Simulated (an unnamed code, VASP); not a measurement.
Two plane-wave programs on Zn5S

```
Zn S
1.0
     5.48632    0.00000    0.00000
     0.00000    5.48632    0.00000
     0.00000    0.00000    9.24658
Zn S
5 1
Direct
  0.50000 0.50000 0.74687
  0.50000 0.50000 0.25313
  0.00000 0.50000 0.50000
  0.50000 0.00000 0.50000
  0.50000 0.50000 0.00000
  0.50000 0.50000 0.50000
```

Alike in both runs: task relaxation of cell and atoms; functional PBE; k mesh 8 × 8 × 4; occupations gaussian, width 0.1 eV; no spin polarisation.

```csv
,VASP,unnamed code
version,VASP 6.6.1,unnamed code
potentials or method,"VASP PAW PBE potentials, release 64 (Zn, S), cutoff 600 eV","scalar-relativistic, plane waves, PAW"
valence electrons in the cell,66,66
```

```tsv
	VASP	unnamed code	unnamed code less VASP
gap on the k mesh at the Fermi level, each at its own relaxed structure (eV)	1.82	1.86	+0.039
relaxed volume (Å³/atom)	94.79	96.11	+1.313
relaxed length of the cell vector where the two differ most in proportion (Å)	7.915	7.973	+0.0580
```

Noted on VASP's run: the volume moved by over 15 %.

Time and hardware:

|  | VASP | unnamed code |
| --- | --- | --- |
| wall time | not given | 35 min |
| run on | 1 MPI rank | 1 thread |
| processor | AMD EPYC 7R13 (Zen 3) | AMD EPYC (Zen 3) |
| GPUs | 1 NVIDIA H100 GPU | none |
| launch command | `mpirun -np 1 vasp_std > vasp.out` | `dft run input.yaml --threads 1 --pin off --max-ram 2560MiB --backend cpu --events-out ev --progress --plain --runs-dir out` |

Each run was timed once on a shared host, so it is rough. The unnamed code's time covers its whole relaxation, of 24 steps. The unnamed code was a development build. These times show the scale of the cost.
